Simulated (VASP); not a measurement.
Write the native input for VASP 6.6.1 that does the following.

- Task: single point
- Functional: PBE
- Dispersion: D3(BJ)
- Potentials or basis: VASP PAW PBE potentials, release 64 (Mo_sv, S, C, H, O)
- Cutoff: 520 eV
- k mesh: 3 × 3 × 1
- Occupations: fermi-dirac, width 0.02 eV
- Spin: collinear spin, zero start
- Starting moments: [0.0, 0.0, 0.0, 0.0, 0.0, 0.0, 0.0, 0.0, 0.0, 0.0, 0.0, 0.0, 0.0, 0.0, 0.0] μB
- Dipole correction: no
- Further INCAR settings: ALGO = Normal; EDIFF = 1e-06; NBANDS = 74; NELMDL = -8

The structure of Mo4HCS8O lies in POSCAR:

```
Mo4HCS8O
1.0
    6.3600000000      0.0000000000      0.0000000000
   -3.1800000000      5.5079220000      0.0000000000
    0.0000000000      0.0000000000     15.1500000000
Mo S C H O
4 8 1 1 1
Direct
    0.0264289308      0.0260257861      0.1735493069
    0.0301178195      0.5290931861      0.1705537954
    0.5261238192      0.0261196509      0.1728784818
    0.5290371169      0.5283578816      0.1720505611
    0.3617719302      0.1955759359      0.2757114191
    0.3597373038      0.1936988214      0.0697277228
    0.3639666809      0.6933522298      0.2759199340
    0.3626423500      0.6960274673      0.0688237624
    0.8521346314      0.1811941055      0.2772836304
    0.8601223729      0.1930780792      0.0700964356
    0.8605773971      0.6906063666      0.2751064026
    0.8636465861      0.6962315370      0.0690090429
    0.7451216715      0.0501323367      0.3970244884
    0.5819439261      0.0664642673      0.4100788119
    0.8753254714      0.0307823894      0.4489187459
```

One way to write it, as run:

INCAR

```
PREC     = Accurate       # precision mode
ENCUT    = 520            # plane-wave cutoff, eV
EDIFF    = 1E-6           # SCF threshold, eV
ISMEAR   = -1             # smearing method
SIGMA    = 0.02           # smearing width, eV
LREAL    = False          # projectors in reciprocal space
LASPH    = True           # aspherical terms in the spheres
NELM     = 200            # most SCF steps
ALGO     = Normal         # electronic algorithm
ISIF     = 2              # what is computed and relaxed
LWAVE    = False          # write WAVECAR
LCHARG   = False          # write CHGCAR
ISPIN    = 2              # spin polarisation
MAGMOM   = 0 0 0 0 0 0 0 0 0 0 0 0 0 0 0 # initial moments
LORBIT   = 11             # projections on sites
LMAXMIX  = 4              # l up to which the mixer works
GGA      = PE             # functional
IVDW     = 12             # dispersion correction
NBANDS   = 74             # bands
GGA_COMPAT= False        
NELMDL   = -8
```

KPOINTS

```
Automatic mesh
0
Gamma
  3 3 1
```

Potentials or basis: VASP PAW PBE potentials, release 64 (Mo_sv, S, C, H, O).

Run with:

```bash
$ cat potpaw_PBE.64/Mo_sv/POTCAR potpaw_PBE.64/S/POTCAR potpaw_PBE.64/C/POTCAR potpaw_PBE.64/H/POTCAR potpaw_PBE.64/O/POTCAR > POTCAR
$ mpirun -np 1 vasp_std > vasp.out
```

It gave:

The largest force is 0.652 eV/Å. The net moment is 0.00 μB per cell. The valence electrons inside the program's atomic spheres are Mo 12.45, 12.46, 12.44 (each value once); S 3.71, 3.70 (each value once); C 2.54; H 0.66; O 5.12 and the dispersion energy per atom is -0.274 eV.

Caveat: the k points lie up to 0.38 Å⁻¹ apart.

It took 38 min on 1 thread of Intel Xeon 8259CL (shared host), peak memory 1 GiB.
